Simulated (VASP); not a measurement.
# VO2 (P4_2/mnm) in VASP: single point with r2SCAN

Aim: the single point of VO2 with r2SCAN.

Program: VASP 6.6.1. These are calculated values, not measurements. Logs are shortened: lines on timing, memory, paths and dates and some standing lists are left out, and cuts for length are marked.

### Step 1. The cell of the first run

It takes space group P4_2/mnm (No. 136, tetragonal). The conventional cell has a = 4.530 Å, b = 4.530 Å, c = 2.869 Å, α = 90.00°, β = 90.00°, γ = 90.00°. Within 2.5 Å of V (site symmetry mmm) lie 6 O at 1.90 to 1.95 Å. Within 2.5 Å of O (site symmetry m2m) lie 3 V at 1.90 to 1.95 Å and 1 O at 2.50 Å.

### Step 2. Single point, r2SCAN

Input file POSCAR:

```
VO2
1.0
    4.5300000000      0.0000000000      0.0000000000
    0.0000000000      4.5300000000      0.0000000000
    0.0000000000      0.0000000000      2.8690000000
V O
2 4
Direct
    0.0000000000      0.0000000000      0.0000000000
    0.5000000000      0.5000000000      0.5000000000
    0.3050000000      0.3050000000      0.0000000000
    0.1950000000      0.8050000000      0.5000000000
    0.6950000000      0.6950000000      0.0000000000
    0.8050000000      0.1950000000      0.5000000000
```

Input file INCAR.step1:

```
SYSTEM = VO2
ALGO = Normal ; EDIFF = 1E-5
ENCUT = 660 ; GGA = PE
GGA_COMPAT = .FALSE. ; ISMEAR = 0
LASPH = .TRUE. ; LCHARG = .FALSE.
LREAL = .FALSE. ; LWAVE = .TRUE.
NBANDS = 34 ; NELM = 120
PREC = Accurate ; SIGMA = 0.1
```

Input file INCAR.step2:

```
SYSTEM = VO2
ALGO = Normal ; EDIFF = 1E-6
ENCUT = 660 ; GGA_COMPAT = .FALSE.
ISIF = 2 ; ISMEAR = 0
ISTART = 1 ; LASPH = .TRUE.
LCHARG = .FALSE. ; LMIXTAU = .TRUE.
LREAL = .FALSE. ; LWAVE = .FALSE.
METAGGA = R2SCAN ; NBANDS = 34
NELM = 120 ; PREC = Accurate
SIGMA = 0.1
```

Input file KPOINTS:

```
k-points
0
G
  4 4 6
  0 0 0
```

Potentials or basis: VASP PAW PBE potentials, release 64 (V_sv, O).

The run is started by

```bash
cat potpaw_PBE.64/V_sv/POTCAR potpaw_PBE.64/O/POTCAR > POTCAR
cp INCAR.step1 INCAR
mpirun -np 1 vasp_std > vasp.out
cp INCAR.step2 INCAR
mpirun -np 1 vasp_std > vasp.out
```

OUTCAR:

```text
SYSTEM = VO2
   EDIFF = 1E-6
   ENCUT = 660
   ISIF = 2
   ISMEAR = 0
   ISTART = 1
   LASPH = .TRUE.
   LREAL = .FALSE.
   METAGGA = R2SCAN
   NELM = 120
   PREC = Accurate

 ion  position               nearest neighbor table
   1  0.000  0.000  0.000-   4 1.90   6 1.90   4 1.90   6 1.90   5 1.95   3 1.95
   2  0.500  0.500  0.500-   3 1.90   5 1.90   3 1.90   5 1.90   4 1.95   6 1.95
   3  0.305  0.305  0.000-   2 1.90   2 1.90   1 1.95
   4  0.195  0.805  0.500-   1 1.90   1 1.90   2 1.95
   5  0.695  0.695  0.000-   2 1.90   2 1.90   1 1.95
   6  0.805  0.195  0.500-   1 1.90   1 1.90   2 1.95

  LATTYP: Found a simple tetragonal cell.
 ALAT       =     4.5300000000
 C/A-ratio  =     0.6333333333

  Lattice vectors:

 A1 = (   4.5300000000,   0.0000000000,   0.0000000000)
 A2 = (   0.0000000000,   4.5300000000,   0.0000000000)
 A3 = (   0.0000000000,   0.0000000000,   2.8690000000)

Analysis of symmetry for initial positions (statically):
=====================================================================
 Subroutine PRICEL returns:
 Original cell was already a primitive cell.

 Routine SETGRP: Setting up the symmetry group for a
 simple tetragonal supercell.

 Subroutine GETGRP returns: Found 16 space group operations
 (whereof  8 operations were pure point group operations)
 out of a pool of 16 trial point group operations.

The static configuration has the point symmetry D_2h.
 The point group associated with its full space group is D_4h.

Analysis of symmetry for dynamics (positions and initial velocities):
=====================================================================
 Subroutine PRICEL returns:
 Original cell was already a primitive cell.

 Routine SETGRP: Setting up the symmetry group for a
 simple tetragonal supercell.

 Subroutine GETGRP returns: Found 16 space group operations
 (whereof  8 operations were pure point group operations)
 out of a pool of 16 trial point group operations.

The dynamic configuration has the point symmetry D_2h.
 The point group associated with its full space group is D_4h.

 Subroutine INISYM returns: Found 16 space group operations
 (whereof  8 operations are pure point group operations),
 and found     1 'primitive' translations

----------------------------------------------------------------------------------------

                                     Primitive cell

  volume of cell :      58.8745

  direct lattice vectors                    reciprocal lattice vectors
     4.530000000  0.000000000  0.000000000     0.220750552  0.000000000  0.000000000
     0.000000000  4.530000000  0.000000000     0.000000000  0.220750552  0.000000000
     0.000000000  0.000000000  2.869000000     0.000000000  0.000000000  0.348553503

  length of vectors
     4.530000000  4.530000000  2.869000000     0.220750552  0.220750552  0.348553503

  position of ions in fractional coordinates (direct lattice)
     0.000000000  0.000000000  0.000000000
     0.500000000  0.500000000  0.500000000
     0.305000000  0.305000000  0.000000000
     0.195000000  0.805000000  0.500000000
     0.695000000  0.695000000  0.000000000
     0.805000000  0.195000000  0.500000000

  ion indices of the primitive-cell ions
   primitive index   ion index
                 1           1
                 2           2
                 3           3
                 4           4
                 5           5
                 6           6

----------------------------------------------------------------------------------------

 KPOINTS: k-points

Automatic generation of k-mesh.
 Grid dimensions read from file:
 generate k-points for:    4    4    6

 Generating k-lattice:

  Cartesian coordinates                     Fractional coordinates (reciprocal lattice)
     0.055187638  0.000000000  0.000000000     0.250000000  0.000000000  0.000000000
     0.000000000  0.055187638  0.000000000     0.000000000  0.250000000  0.000000000
     0.000000000  0.000000000  0.058092250     0.000000000  0.000000000  0.166666667

  Length of vectors
     0.055187638  0.055187638  0.058092250

  Shift w.r.t. Gamma in fractional coordinates (k-lattice)
     0.000000000  0.000000000  0.000000000

 Subroutine IBZKPT returns following result:
 ===========================================

 Found     24 irreducible k-points:

 Following reciprocal coordinates:
            Coordinates               Weight
  0.000000  0.000000  0.000000      1.000000
  0.250000  0.000000  0.000000      4.000000
  0.500000  0.000000  0.000000      2.000000
  0.250000  0.250000  0.000000      4.000000
  0.500000  0.250000  0.000000      4.000000
  0.500000  0.500000  0.000000      1.000000
[... 16 lines left out ...]
  0.500000  0.250000  0.500000      4.000000
  0.500000  0.500000  0.500000      1.000000
   k-points           NKPTS =     24   k-points in BZ     NKDIM =     24   number of bands    NBANDS=     34
   number of dos      NEDOS =    301   number of ions     NIONS =      6
   total plane-waves  NPLWV =  38400
   dimension x,y,z NGX =    40 NGY =   40 NGZ =   24
   dimension x,y,z NGXF=    80 NGYF=   80 NGZF=   48
   ions per type =               2   4
   NGX,Y,Z   is equivalent  to a cutoff of  14.68, 14.68, 13.91 a.u.
   NGXF,Y,Z  is equivalent  to a cutoff of  29.36, 29.36, 27.81 a.u.
 SYSTEM =  VO2
   PREC   = accura    normal or accurate (medium, high low for compatibility)
   ISTART =      1    job   : 0-new  1-cont  2-samecut
   ICHARG =      0    charge: 1-file 2-atom 10-const
   ISPIN  =      1    spin polarized calculation?
   LNONCOLLINEAR =      F non collinear calculations
   LSORBIT =      F    spin-orbit coupling
   LASPH  =      T    aspherical Exc in radial PAW
   ENCUT  =  660.0 eV  48.51 Ry    6.96 a.u.   9.49  9.49  6.01*2*pi/ulx,y,z
   NELM   =    120;   NELMIN=  2; NELMDL=  0     # of ELM steps
   EDIFF  = 0.1E-05   stopping-criterion for ELM
   LREAL  =      F    real-space projection
   EDIFFG = 0.1E-04   stopping-criterion for IOM
   NSW    =      0    number of steps for IOM
   IBRION =     -1    ionic relax: 0-MD 1-quasi-New 2-CG
   NFREE  =      0    steps in history (QN), initial steepest desc. (CG)
   ISIF   =      2    stress and relaxation
   ISYM   =      2    0-nonsym 1-usesym 2-fastsym
   POTIM  = 0.5000    time-step for ionic-motion
   TEBEG  =    0.0;   TEEND  =   0.0 temperature during run
   PSTRESS=    0.0 pullay stress
   NELECT =      50.0000    total number of electrons
   NUPDOWN=      -1.0000    fix difference up-down
   EMIN   =  10.00;   EMAX   =-10.00  energy-range for DOS
   EFERMI =   0.00;   METHOD = LEGACY
   ISMEAR =     0;   SIGMA  =   0.10  broadening in eV -4-tet -1-fermi 0-gaus
   EFERMI_NEDOS =   21; number of points for ismear=-14 and -15
   IALGO  =     38    algorithm
   IMIX   =      4    mixing-type and parameters
     AMIX     =   0.40;   BMIX     =  1.00
     AMIX_MAG =   1.60;   BMIX_MAG =  1.00
  volume/ion in A,a.u.               =       9.81        66.22
  Fermi-wavevector in a.u.,A,eV,Ry     =   1.550324  2.929688 32.701671  2.403505
  Thomas-Fermi vector in A             =   2.655004
   LORBIT       =      0    0 simple, 1 ext, 2 COOP (PROOUT), +10 PAW based schemes
   METAGGA = R2SCAN    functional components
   LHFCALC =     F    Hartree Fock is set to
   AEXX    =    0.0000 exact exchange contribution
   IVDW    =     0    specifies the selected vdW correction
   LEPSILON=     F    determine dielectric tensor
   LRPA    =     F    only Hartree local field effects (RPA)
 non-spin polarized calculation
 Gauss-broadening in eV      SIGMA  =   0.10
  energy-cutoff  :      660.00
  volume of cell :       58.87
 maximum number of plane-waves:      2288
 NGX is ok and might be reduce to    40
   NGX = 19   NGY = 19   NGZ = 13

 number of electron      50.0000007 magnetization

 Free energy of the ion-electron system (eV)
  ---------------------------------------------------
  ext. energy  EPLUGINS =         0.00000000
  ---------------------------------------------------
  free energy    TOTEN  =       -67.49398365 eV

  energy without entropy =      -67.46229180  energy(sigma->0) =      -67.47813772

 E-fermi :   6.5574     XC(G=0): -12.5877

 val. band max:        6.5199686759   @ k =   0.2500   0.0000   0.1667
 cond. band min:       6.5843471903   @ k =   0.2500   0.2500   0.1667
 fundamental gap:      0.0643785144
 Fermi energy:         6.5573745470

 k-point     1 :       0.0000    0.0000    0.0000
  band No.  band energies     occupation
      1     -62.0572      2.00000
      2     -62.0468      2.00000
      3     -34.8063      2.00000
      4     -34.7847      2.00000
      5     -34.7132      2.00000
      6     -34.7132      2.00000
[... 26 lines left out ...]
     33      10.8526      0.00000
     34      11.7895      0.00000

 k-point     2 :       0.2500    0.0000    0.0000
  band No.  band energies     occupation
      1     -62.0556      2.00000
      2     -62.0483      2.00000
      3     -34.8031      2.00000
      4     -34.7879      2.00000
      5     -34.6998      2.00000
      6     -34.6990      2.00000
[... 26 lines left out ...]
     33      10.7129      0.00000
     34      11.3760      0.00000

 k-point     3 :       0.5000    0.0000    0.0000
  band No.  band energies     occupation
      1     -62.0520      2.00000
      2     -62.0520      2.00000
      3     -34.7954      2.00000
      4     -34.7954      2.00000
      5     -34.6701      2.00000
      6     -34.6701      2.00000
[... 26 lines left out ...]
     33      10.5266      0.00000
     34      10.5266      0.00000

 k-point     4 :       0.2500    0.2500    0.0000
  band No.  band energies     occupation
      1     -62.0545      2.00000
      2     -62.0494      2.00000
      3     -34.8008      2.00000
      4     -34.7901      2.00000
      5     -34.7170      2.00000
      6     -34.6710      2.00000
[... 26 lines left out ...]
     33      10.8454      0.00000
     34      10.9879      0.00000

 k-point     5 :       0.5000    0.2500    0.0000
  band No.  band energies     occupation
      1     -62.0520      2.00000
      2     -62.0520      2.00000
      3     -34.7954      2.00000
      4     -34.7954      2.00000
      5     -34.7045      2.00000
      6     -34.7045      2.00000
[... 621 lines left out ...]
 k-point    22 :       0.2500    0.2500    0.5000
  band No.  band energies     occupation
      1     -62.0203      2.00000
      2     -62.0203      2.00000
      3     -35.1432      2.00000
      4     -35.1409      2.00000
      5     -34.6335      2.00000
      6     -34.6305      2.00000
[... 26 lines left out ...]
     33      10.2720      0.00000
     34      11.3562      0.00000

 k-point    23 :       0.5000    0.2500    0.5000
  band No.  band energies     occupation
      1     -62.0203      2.00000
      2     -62.0203      2.00000
      3     -35.1420      2.00000
      4     -35.1420      2.00000
      5     -34.6323      2.00000
      6     -34.6323      2.00000
[... 26 lines left out ...]
     33      11.0609      0.00000
     34      11.0609      0.00000

 k-point    24 :       0.5000    0.5000    0.5000
  band No.  band energies     occupation
      1     -62.0203      2.00000
      2     -62.0203      2.00000
      3     -35.1404      2.00000
      4     -35.1404      2.00000
      5     -34.6341      2.00000
      6     -34.6341      2.00000
[... 26 lines left out ...]
     33      10.2689      0.00000
     34      10.2689      0.00000

------------------------ aborting loop because EDIFF is reached ----------------------------------------

  FORCE on cell =-STRESS in cart. coord.  units (eV):
  Direction    XX          YY          ZZ          XY          YZ          ZX
  --------------------------------------------------------------------------------------
  -------------------------------------------------------------------------------------
  Total       -0.2862909     -0.2862909     -2.9728613      0.0000000      0.0000000      0.0000000
  in kB       -7.7909625     -7.7909625    -80.9018176      0.0000000      0.0000000      0.0000000
  external PRESSURE =     -32.1612475 kB  Pullay stress =       0.0000000 kB

 VOLUME and BASIS-vectors are now :
 -----------------------------------------------------------------------------
  energy-cutoff  :      660.00
  volume of cell :       58.87
      direct lattice vectors                 reciprocal lattice vectors
     4.530000000  0.000000000  0.000000000     0.220750552  0.000000000  0.000000000
     0.000000000  4.530000000  0.000000000     0.000000000  0.220750552  0.000000000
     0.000000000  0.000000000  2.869000000     0.000000000  0.000000000  0.348553503

 POSITION                                       TOTAL-FORCE (eV/Angst)
 -----------------------------------------------------------------------------------
      0.00000      0.00000      0.00000         0.000000     -0.000000      0.000000
      2.26500      2.26500      1.43450         0.000000     -0.000000      0.000000
      1.38165      1.38165      0.00000        -0.330249     -0.330249      0.000000
      0.88335      3.64665      1.43450         0.330249     -0.330249      0.000000
      3.14835      3.14835      0.00000         0.330249      0.330249      0.000000
      3.64665      0.88335      1.43450        -0.330249      0.330249      0.000000
 -----------------------------------------------------------------------------------
    total drift:                                0.000000     -0.000000     -0.000000

  FREE ENERGIE OF THE ION-ELECTRON SYSTEM (eV)
  ---------------------------------------------------
  free  energy   TOTEN  =       -67.4939836485 eV

  energy  without entropy=      -67.4622918002  energy(sigma->0) =      -67.47813772
```

It took 3.5 min on 1 thread of AMD EPYC 7R43 (Zen 3), shared host; peak memory 0.19 GiB.

Results:

```
Free energy            : -67.4940 eV
Pressure               : -3.2 GPa
Largest force          : 0.467 eV/Å
Band gap on the k mesh : zero (band 25 reaches 7.12 eV, above the bottom of band 26 at 6.02 eV)
```

Forces in eV/Å, atoms in the order of the input:
```
V    0.000  0.000  0.000
V    0.000  0.000  0.000
O   -0.330 -0.330  0.000
O    0.330 -0.330  0.000
O    0.330  0.330  0.000
O   -0.330  0.330  0.000
```

Caveat: the k points lie up to 0.37 Å⁻¹ apart; the PAW data sets were made with another functional, which shifts forces and pressure a little; the run has no spin polarisation; semilocal functionals often make such compounds metallic where correlation or magnetic order opens a gap, which also shifts bond lengths. With open d or f shells a metallic result of r2SCAN can be an artefact of self-interaction; +U or a hybrid may open a gap.
